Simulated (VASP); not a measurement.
# Mg8HO8 (a cell with a defect) in VASP: a series of runs

Runs on Mg8HO8 (a cell with a defect). Level: PBEsol. Tasks: single point.

Program: VASP 6.6.1. These are calculated values, not measurements. Logs are shortened: lines on timing, memory, paths and dates and some standing lists are left out, and cuts for length are marked.

**1. The cell of the first run**

The cell holds a defect, 17 atoms: a = 6.234 Å, b = 6.234 Å, c = 6.234 Å, α = 60.00°, β = 60.00°, γ = 60.00°.

**2. Single point, PBEsol**

File INCAR:

```
SYSTEM = Mg8HO8
PREC = Accurate
ENCUT = 520
EDIFF = 1E-6
ISMEAR = 0
SIGMA = 0.05
LREAL = Auto
LASPH = .True.
NELM = 80
ALGO = Normal
ISIF = 2
LWAVE = .False.
LCHARG = .False.
GGA = PS
NBANDS = 46
NELECT = 64.0
```

File KPOINTS:

```
regular mesh
0
Gamma
  2 2 2
  0 0 0
```

File POSCAR:

```
Mg8HO8
1.0
    0.0000000000      4.4080000000      4.4080000000
    4.4080000000      0.0000000000      4.4080000000
    4.4080000000      4.4080000000      0.0000000000
Mg O H
8 8 1
Direct
    0.0003005898      0.0124269510      0.0006156987
    0.0003906534      0.0124473684      0.4863736388
   -0.0051483666      0.5142107532     -0.0046519964
    0.0229808303      0.5212587341      0.4777807396
    0.4858723911      0.0124989791      0.0007730263
    0.4991164927      0.0018086434      0.4994781080
    0.4775114564      0.5212217559      0.0231253403
    0.4777055354      0.5211333938      0.4781284029
    0.2470432169      0.2627451225      0.2474570100
    0.2470597777      0.2626847777      0.7426019737
    0.2433280399      0.7692520417      0.2436687840
    0.2528129537      0.7526178539      0.7471922641
    0.7421895417      0.2626335073      0.2475001134
    0.7512469374      0.2447580535      0.7518070554
    0.7466902223      0.7523730717      0.2535915381
    0.7466550590      0.7521475726      0.7471255672
    0.6875192831      0.4384736842      0.6872431942
```

Potentials or basis: VASP PAW PBE potentials, release 64 (Mg, O, H).

On the command line:

```bash
$ cat potpaw_PBE.64/Mg/POTCAR potpaw_PBE.64/O/POTCAR potpaw_PBE.64/H/POTCAR > POTCAR
$ mpirun -np 1 vasp_std > vasp.out
```

OUTCAR:

```text
SYSTEM = Mg8HO8
   PREC = Accurate
   ENCUT = 520
   EDIFF = 1E-6
   ISMEAR = 0
   LREAL = Auto
   LASPH = .True.
   NELM = 80
   ISIF = 2
   GGA = PS
   NELECT = 64.0

 ion  position               nearest neighbor table
   1  0.000  0.012  0.001-  11 2.14  10 2.19  13 2.19  14 2.20  12 2.26  15 2.26   4 3.02   7 3.02
                             5 3.03   2 3.03   3 3.10   6 3.12   6 3.12   3 3.14   2 3.21   5 3.21
   2  0.000  0.012  0.486-  11 2.14   9 2.19  13 2.19  14 2.20  12 2.26  16 2.27   4 3.02   8 3.02
                             5 3.03   1 3.03   3 3.09   6 3.12   6 3.12   3 3.14   1 3.21   5 3.21
   3  0.995  0.514  0.995-  12 2.19  15 2.19  16 2.19  13 2.22  10 2.22   9 2.22   5 3.09   2 3.09
                             1 3.10   7 3.12   8 3.12   4 3.12   8 3.12   4 3.12   7 3.12   1 3.14
   4  0.023  0.521  0.478-  17 2.00  11 2.07   9 2.16  10 2.16  16 2.21  15 2.22  14 2.42   7 2.83
                             8 2.84   1 3.02   2 3.02   6 3.11   3 3.12   3 3.12   6 3.14   2 3.22
   5  0.486  0.012  0.001-  11 2.14   9 2.19  10 2.19  14 2.20  15 2.26  16 2.27   7 3.02   8 3.02
                             2 3.03   1 3.03   3 3.09   6 3.12   6 3.12   3 3.14   1 3.21   2 3.21
   6  0.499  0.002  0.499-  16 2.18  15 2.18  12 2.18  13 2.22  10 2.22   9 2.22   4 3.11   7 3.11
                             8 3.11   2 3.12   1 3.12   5 3.12   5 3.12   1 3.12   2 3.12   8 3.14
   7  0.478  0.521  0.023-  17 2.01  11 2.07   9 2.16  13 2.16  16 2.21  12 2.22  14 2.41   4 2.83
                             8 2.84   1 3.02   5 3.02   6 3.11   3 3.12   3 3.12   6 3.14   5 3.22
   8  0.478  0.521  0.478-  17 2.01  11 2.07  10 2.16  13 2.16  15 2.21  12 2.22  14 2.41   4 2.84
                             7 2.84   2 3.02   5 3.02   6 3.11   3 3.12   3 3.12   6 3.14   5 3.22
   9  0.247  0.263  0.247-   4 2.16   7 2.16   5 2.19   2 2.19   6 2.22   3 2.22
  10  0.247  0.263  0.743-   4 2.16   8 2.16   5 2.19   1 2.19   6 2.22   3 2.22
  11  0.243  0.769  0.244-   4 2.07   7 2.07   8 2.07   5 2.14   2 2.14   1 2.14
  12  0.253  0.753  0.747-   6 2.18   3 2.19   8 2.22   7 2.22   1 2.26   2 2.26
  13  0.742  0.263  0.248-   7 2.16   8 2.16   2 2.19   1 2.19   6 2.22   3 2.22
  14  0.751  0.245  0.752-  17 0.99   5 2.20   2 2.20   1 2.20   8 2.41   7 2.41   4 2.42
  15  0.747  0.752  0.254-   6 2.18   3 2.19   8 2.21   4 2.22   5 2.26   1 2.26
  16  0.747  0.752  0.747-   6 2.18   3 2.19   7 2.21   4 2.21   5 2.27   2 2.27
  17  0.688  0.438  0.687-  14 0.99   4 2.00   7 2.01   8 2.01

  LATTYP: Found a face centered cubic cell.
 ALAT       =     8.8160000000

  Lattice vectors:

 A1 = (   0.0000000000,   4.4080000000,   4.4080000000)
 A2 = (   4.4080000000,   0.0000000000,   4.4080000000)
 A3 = (   4.4080000000,   4.4080000000,   0.0000000000)

Analysis of symmetry for initial positions (statically):
=====================================================================
 Subroutine PRICEL returns:
 Original cell was already a primitive cell.

 Routine SETGRP: Setting up the symmetry group for a
 face centered cubic supercell.

 Subroutine GETGRP returns: Found  1 space group operations
 (whereof  1 operations were pure point group operations)
 out of a pool of 48 trial point group operations.

The static configuration has the point symmetry C_1 .

Analysis of symmetry for dynamics (positions and initial velocities):
=====================================================================
 Subroutine PRICEL returns:
 Original cell was already a primitive cell.

 Routine SETGRP: Setting up the symmetry group for a
 face centered cubic supercell.

 Subroutine GETGRP returns: Found  1 space group operations
 (whereof  1 operations were pure point group operations)
 out of a pool of 48 trial point group operations.

The dynamic configuration has the point symmetry C_1 .

 Subroutine INISYM returns: Found  1 space group operations
 (whereof  1 operations are pure point group operations),
 and found     1 'primitive' translations

----------------------------------------------------------------------------------------

                                     Primitive cell

  volume of cell :     171.2990

  direct lattice vectors                    reciprocal lattice vectors
     0.000000000  4.408000000  4.408000000    -0.113430127  0.113430127  0.113430127
     4.408000000  0.000000000  4.408000000     0.113430127 -0.113430127  0.113430127
     4.408000000  4.408000000  0.000000000     0.113430127  0.113430127 -0.113430127

  length of vectors
     6.233853383  6.233853383  6.233853383     0.196466743  0.196466743  0.196466743

  position of ions in fractional coordinates (direct lattice)
     0.000300590  0.012426951  0.000615699
     0.000390653  0.012447368  0.486373639
     0.994851633  0.514210753  0.995348004
     0.022980830  0.521258734  0.477780740
     0.485872391  0.012498979  0.000773026
     0.499116493  0.001808643  0.499478108
[... 9 lines left out ...]
     0.746655059  0.752147573  0.747125567
     0.687519283  0.438473684  0.687243194

  ion indices of the primitive-cell ions
   primitive index   ion index
                 1           1
                 2           2
                 3           3
                 4           4
                 5           5
                 6           6
[... 9 lines left out ...]
                16          16
                17          17

----------------------------------------------------------------------------------------

 KPOINTS: regular mesh

Automatic generation of k-mesh.
 Grid dimensions read from file:
 generate k-points for:    2    2    2

 Generating k-lattice:

  Cartesian coordinates                     Fractional coordinates (reciprocal lattice)
    -0.056715064  0.056715064  0.056715064     0.500000000  0.000000000  0.000000000
     0.056715064 -0.056715064  0.056715064     0.000000000  0.500000000  0.000000000
     0.056715064  0.056715064 -0.056715064     0.000000000  0.000000000  0.500000000

  Length of vectors
     0.098233372  0.098233372  0.098233372

  Shift w.r.t. Gamma in fractional coordinates (k-lattice)
     0.000000000  0.000000000  0.000000000

 Subroutine IBZKPT returns following result:
 ===========================================

 Found      8 irreducible k-points:

 Following reciprocal coordinates:
            Coordinates               Weight
  0.000000  0.000000  0.000000      1.000000
  0.500000  0.000000  0.000000      1.000000
  0.000000  0.500000  0.000000      1.000000
  0.000000  0.000000  0.500000      1.000000
  0.500000  0.500000  0.500000      1.000000
  0.500000  0.500000  0.000000      1.000000
  0.000000  0.500000  0.500000      1.000000
  0.500000  0.000000  0.500000      1.000000
   k-points           NKPTS =      8   k-points in BZ     NKDIM =      8   number of bands    NBANDS=     46
   number of dos      NEDOS =    301   number of ions     NIONS =     17
   total plane-waves  NPLWV = 110592
   dimension x,y,z NGX =    48 NGY =   48 NGZ =   48
   dimension x,y,z NGXF=    96 NGYF=   96 NGZF=   96
   ions per type =               8   8   1
   NGX,Y,Z   is equivalent  to a cutoff of  12.80, 12.80, 12.80 a.u.
   NGXF,Y,Z  is equivalent  to a cutoff of  25.60, 25.60, 25.60 a.u.
 SYSTEM =  Mg8HO8
   PREC   = accura    normal or accurate (medium, high low for compatibility)
   ISTART =      0    job   : 0-new  1-cont  2-samecut
   ICHARG =      2    charge: 1-file 2-atom 10-const
   ISPIN  =      1    spin polarized calculation?
   LNONCOLLINEAR =      F non collinear calculations
   LSORBIT =      F    spin-orbit coupling
   LASPH  =      T    aspherical Exc in radial PAW
   ENCUT  =  520.0 eV  38.22 Ry    6.18 a.u.  11.59 11.59 11.59*2*pi/ulx,y,z
   NELM   =     80;   NELMIN=  2; NELMDL= -5     # of ELM steps
   EDIFF  = 0.1E-05   stopping-criterion for ELM
   LREAL  =      T    real-space projection
   EDIFFG = 0.1E-04   stopping-criterion for IOM
   NSW    =      0    number of steps for IOM
   IBRION =     -1    ionic relax: 0-MD 1-quasi-New 2-CG
   NFREE  =      0    steps in history (QN), initial steepest desc. (CG)
   ISIF   =      2    stress and relaxation
   ISYM   =      2    0-nonsym 1-usesym 2-fastsym
   POTIM  = 0.5000    time-step for ionic-motion
   TEBEG  =    0.0;   TEEND  =   0.0 temperature during run
   PSTRESS=    0.0 pullay stress
   NELECT =      64.0000    total number of electrons
   NUPDOWN=      -1.0000    fix difference up-down
   EMIN   =  10.00;   EMAX   =-10.00  energy-range for DOS
   EFERMI =   0.00;   METHOD = LEGACY
   ISMEAR =     0;   SIGMA  =   0.05  broadening in eV -4-tet -1-fermi 0-gaus
   EFERMI_NEDOS =   21; number of points for ismear=-14 and -15
   IALGO  =     38    algorithm
   IMIX   =      4    mixing-type and parameters
     AMIX     =   0.40;   BMIX     =  1.00
     AMIX_MAG =   1.60;   BMIX_MAG =  1.00
  volume/ion in A,a.u.               =      10.08        68.00
  Fermi-wavevector in a.u.,A,eV,Ry     =   1.179098  2.228172 18.915800  1.390272
  Thomas-Fermi vector in A             =   2.315415
   LORBIT       =      0    0 simple, 1 ext, 2 COOP (PROOUT), +10 PAW based schemes
   GGA     = PS    functional components
   LHFCALC =     F    Hartree Fock is set to
   AEXX    =    0.0000 exact exchange contribution
   IVDW    =     0    specifies the selected vdW correction
   LEPSILON=     F    determine dielectric tensor
   LRPA    =     F    only Hartree local field effects (RPA)
 non-spin polarized calculation
 Gauss-broadening in eV      SIGMA  =   0.05
  energy-cutoff  :      520.00
  volume of cell :      171.30
 maximum number of plane-waves:      4645
 NGX is ok and might be reduce to    48

 number of electron      63.9999999 magnetization

 Free energy of the ion-electron system (eV)
  ---------------------------------------------------
  ext. energy  EPLUGINS =         0.00000000
  ---------------------------------------------------
  free energy    TOTEN  =      -105.27836264 eV

  energy without entropy =     -105.27836264  energy(sigma->0) =     -105.27836264

 E-fermi :   2.5123     XC(G=0): -10.6378

 val. band max:        2.2535671491   @ k =   0.0000   0.0000   0.0000
 cond. band min:       5.3503943173   @ k =   0.0000   0.0000   0.0000
 fundamental gap:      3.0968271683
 Fermi energy:         2.5122909148

 k-point     1 :       0.0000    0.0000    0.0000
  band No.  band energies     occupation
      1     -17.0352      2.00000
      2     -14.3176      2.00000
      3     -13.5363      2.00000
      4     -13.1230      2.00000
      5     -13.1216      2.00000
      6     -13.1200      2.00000
[... 36 lines left out ...]
     43      11.0757      0.00000
     44      12.6510      0.00000

 k-point     2 :       0.5000    0.0000    0.0000
  band No.  band energies     occupation
      1     -17.0228      2.00000
      2     -14.1991      2.00000
      3     -13.4641      2.00000
      4     -13.3997      2.00000
      5     -13.0548      2.00000
      6     -13.0410      2.00000
[... 36 lines left out ...]
     43      12.2810      0.00000
     44      12.5068      0.00000

 k-point     3 :       0.0000    0.5000    0.0000
  band No.  band energies     occupation
      1     -17.0207      2.00000
      2     -14.1931      2.00000
      3     -13.5159      2.00000
      4     -13.3667      2.00000
      5     -13.0538      2.00000
      6     -13.0518      2.00000
[... 224 lines left out ...]
     43      12.6482      0.00000
     44      12.7648      0.00000

 k-point     8 :       0.5000    0.0000    0.5000
  band No.  band energies     occupation
      1     -17.0187      2.00000
      2     -14.1495      2.00000
      3     -13.5252      2.00000
      4     -13.1970      2.00000
      5     -13.1726      2.00000
      6     -13.1690      2.00000
[... 36 lines left out ...]
     43      12.6464      0.00000
     44      12.7671      0.00000
 [bands above 44 left out]

------------------------ aborting loop because EDIFF is reached ----------------------------------------

  FORCE on cell =-STRESS in cart. coord.  units (eV):
  Direction    XX          YY          ZZ          XY          YZ          ZX
  --------------------------------------------------------------------------------------
  -------------------------------------------------------------------------------------
  Total      -20.8527831    -20.8792581    -20.8284668      1.6544736      1.6746675     -1.6949758
  in kB     -195.0382786   -195.2859019   -194.8108458     15.4744663     15.6633421    -15.8532877
  external PRESSURE =    -195.0450088 kB  Pullay stress =       0.0000000 kB

 VOLUME and BASIS-vectors are now :
 -----------------------------------------------------------------------------
  energy-cutoff  :      520.00
  volume of cell :      171.30
      direct lattice vectors                 reciprocal lattice vectors
     0.000000000  4.408000000  4.408000000    -0.113430127  0.113430127  0.113430127
     4.408000000  0.000000000  4.408000000     0.113430127 -0.113430127  0.113430127
     4.408000000  4.408000000  0.000000000     0.113430127  0.113430127 -0.113430127

 POSITION                                       TOTAL-FORCE (eV/Angst)
 -----------------------------------------------------------------------------------
      0.05749      0.00404      0.05610         0.005672     -0.011600      0.004576
      2.19880      2.14566      0.05659         0.011903     -0.005539      0.004014
      6.65413      8.77280      6.65195        -0.017309      0.016675     -0.017275
      4.40377      2.20736      2.39901        -0.001315      0.001721      0.015146
      0.05850      2.14513      2.19682         0.004019     -0.004533      0.010637
      2.20967      4.40180      2.20808         0.001553     -0.001986      0.000911
[... 9 lines left out ...]
      6.60880      6.58459      6.60672         0.005832     -0.009613      0.007809
      4.96216      6.05995      4.96338         0.070467     -0.072001      0.067698
 -----------------------------------------------------------------------------------
    total drift:                               -0.000536      0.000254      0.002190

  FREE ENERGIE OF THE ION-ELECTRON SYSTEM (eV)
  ---------------------------------------------------
  free  energy   TOTEN  =      -105.2783626430 eV

  energy  without entropy=     -105.2783626430  energy(sigma->0) =     -105.27836264
```

It took 2.8 min on 1 thread of AMD EPYC 7R43 (Zen 3), shared host; peak memory 0.3 GiB.

Results:

| Item | Value |
| --- | --- |
| Free energy | -105.2784 eV |
| Largest force | 0.179 eV/Å |

Forces in eV/Å, atoms in the order of the input:
```
Mg   0.006 -0.012  0.005
Mg   0.012 -0.006  0.004
Mg  -0.017  0.017 -0.017
Mg  -0.001  0.002  0.015
Mg   0.004 -0.005  0.011
Mg   0.002 -0.002  0.001
Mg   0.016  0.003 -0.002
Mg  -0.003 -0.017 -0.003
O   -0.001 -0.001  0.001
O    0.002  0.002  0.001
O   -0.004  0.004 -0.005
O    0.005 -0.004  0.010
O   -0.001  0.002  0.003
O   -0.103  0.103 -0.104
O    0.009 -0.005  0.006
O    0.006 -0.010  0.008
H    0.070 -0.072  0.068
```

Levels at points of the mesh, in eV from the Fermi level:
| k point | band 29 | band 30 | band 31 | band 32 | band 33 | band 34 | band 35 | band 36 |
| --- | --- | --- | --- | --- | --- | --- | --- | --- |
| (0.00, 0.00, 0.00) | -0.54 | -0.32 | -0.26 | -0.26 | 2.84 | 5.46 | 6.60 | 6.75 |
| (0.50, 0.00, 0.00) | -0.53 | -0.49 | -0.48 | -0.46 | 4.76 | 5.55 | 7.22 | 8.08 |
| (0.00, 0.50, 0.00) | -0.54 | -0.54 | -0.44 | -0.44 | 5.12 | 5.59 | 7.06 | 8.21 |
| (0.00, 0.00, 0.50) | -0.53 | -0.49 | -0.48 | -0.46 | 4.76 | 5.55 | 7.22 | 8.08 |
| (0.50, 0.50, 0.50) | -0.53 | -0.49 | -0.48 | -0.46 | 4.76 | 5.55 | 7.22 | 8.08 |
| (0.50, 0.50, 0.00) | -0.73 | -0.69 | -0.61 | -0.54 | 5.57 | 6.35 | 7.16 | 7.79 |
| (0.00, 0.50, 0.50) | -0.72 | -0.69 | -0.61 | -0.54 | 5.57 | 6.35 | 7.16 | 7.79 |
| (0.50, 0.00, 0.50) | -0.72 | -0.69 | -0.61 | -0.54 | 5.57 | 6.35 | 7.16 | 7.79 |

Caveat: the k points lie up to 0.62 Å⁻¹ apart; the cell carries a net charge on a neutralising background, which shifts energy and pressure; the cell is charged against a uniform background, so pressure and absolute levels hang on convention; the PAW data sets were made with another functional, which shifts forces and pressure a little.

**3. Single point, PBEsol**

File INCAR:

```
SYSTEM = Mg8HO8
  ALGO = Normal
  EDIFF = 1E-6
  ENCUT = 520
  GGA = PS
  ISIF = 2
  ISMEAR = 0
  LASPH = .True.
  LCHARG = .False.
  LREAL = Auto
  LWAVE = .False.
  NBANDS = 46
  NELECT = 64.0
  NELM = 100
  PREC = Accurate
  SIGMA = 0.05
```

File KPOINTS:

```
k-points
0
Gamma
  2 2 2
  0 0 0
```

File POSCAR:

```
Mg8HO8
1.0
    0.0000000000      4.4080000000      4.4080000000
    4.4080000000      0.0000000000      4.4080000000
    4.4080000000      4.4080000000      0.0000000000
Mg O H
8 8 1
Direct
    0.0224345508     -0.0225788339     -0.0223896325
    0.0224990926     -0.0226193285      0.5226320327
    0.0136657214      0.4866793330     -0.0001373639
    0.0008031987      0.4973435799      0.5009479356
    0.5046012931     -0.0140003403      0.0047054220
    0.4773565109     -0.0226341878      0.5226555127
    0.4996912432      0.4866808076     -0.0001263612
    0.4997188067      0.4866845508      0.5137653131
    0.2528551497      0.2363340517      0.2578519737
    0.2528463022      0.2363653584      0.7529942151
    0.2464567831      0.7469345508      0.2533161298
    0.2566471189      0.7297564655      0.7568345054
    0.7472492060      0.2581171733      0.2473081897
    0.7576898820      0.2363725045      0.7529906987
    0.7531966878      0.7469614338      0.2533207804
    0.7532045145      0.7470400408      0.7464502042
    0.8115854129      1.0646028811      0.3120425363
```

Potentials or basis: VASP PAW PBE potentials, release 64 (Mg, O, H).

On the command line:

```bash
$ cat potpaw_PBE.64/Mg/POTCAR potpaw_PBE.64/O/POTCAR potpaw_PBE.64/H/POTCAR > POTCAR
$ mpirun -np 1 vasp_std > vasp.out
```

Run time: 2.5 min. Hardware: 1 thread of AMD EPYC 7R43 (Zen 3), shared host; peak memory 0.3 GiB.

It converged, with:

| Item | Value |
| --- | --- |
| Free energy | -105.2791 eV |
| Largest force | 0.153 eV/Å |

Forces on the atoms (eV/Å):
```
Mg  -0.023 -0.002  0.002
Mg   0.002  0.022  0.002
Mg   0.000  0.000  0.006
Mg  -0.002  0.002 -0.002
Mg   0.001  0.000  0.000
Mg   0.002 -0.002 -0.022
Mg   0.000 -0.006  0.000
Mg   0.006  0.000  0.000
O    0.000  0.001  0.000
O   -0.001  0.001  0.000
O    0.005 -0.005 -0.002
O    0.001 -0.001  0.000
O    0.089 -0.089  0.088
O   -0.001  0.001 -0.001
O    0.005  0.002  0.005
O   -0.001 -0.004  0.004
H   -0.082  0.082 -0.081
```

Levels at points of the mesh, in eV from the Fermi level:
```csv
k point,band 28,band 29,band 30,band 31,band 32,band 33,band 34,band 35,band 36,band 37
"(0.00, 0.00, 0.00)",-0.52,-0.52,-0.30,-0.24,-0.24,2.84,5.46,6.61,6.77,6.77
"(0.50, 0.00, 0.00)",-0.89,-0.51,-0.48,-0.46,-0.44,4.75,5.56,7.22,8.09,8.17
"(0.00, 0.50, 0.00)",-0.89,-0.53,-0.53,-0.43,-0.43,5.11,5.61,7.05,8.22,8.22
"(0.00, 0.00, 0.50)",-0.89,-0.51,-0.48,-0.46,-0.44,4.76,5.56,7.22,8.09,8.17
"(0.50, 0.50, 0.50)",-0.89,-0.51,-0.48,-0.46,-0.44,4.75,5.56,7.22,8.09,8.17
"(0.50, 0.50, 0.00)",-1.02,-0.71,-0.68,-0.60,-0.52,5.55,6.37,7.17,7.82,7.87
"(0.00, 0.50, 0.50)",-1.02,-0.71,-0.68,-0.60,-0.52,5.55,6.37,7.17,7.82,7.87
"(0.50, 0.00, 0.50)",-1.02,-0.71,-0.68,-0.60,-0.52,5.55,6.37,7.17,7.82,7.87
```

Caveat: the k points lie up to 0.62 Å⁻¹ apart; the cell carries a net charge on a neutralising background, which shifts energy and pressure; the cell is charged against a uniform background, so pressure and absolute levels hang on convention; the PAW data sets were made with another functional, which shifts forces and pressure a little.
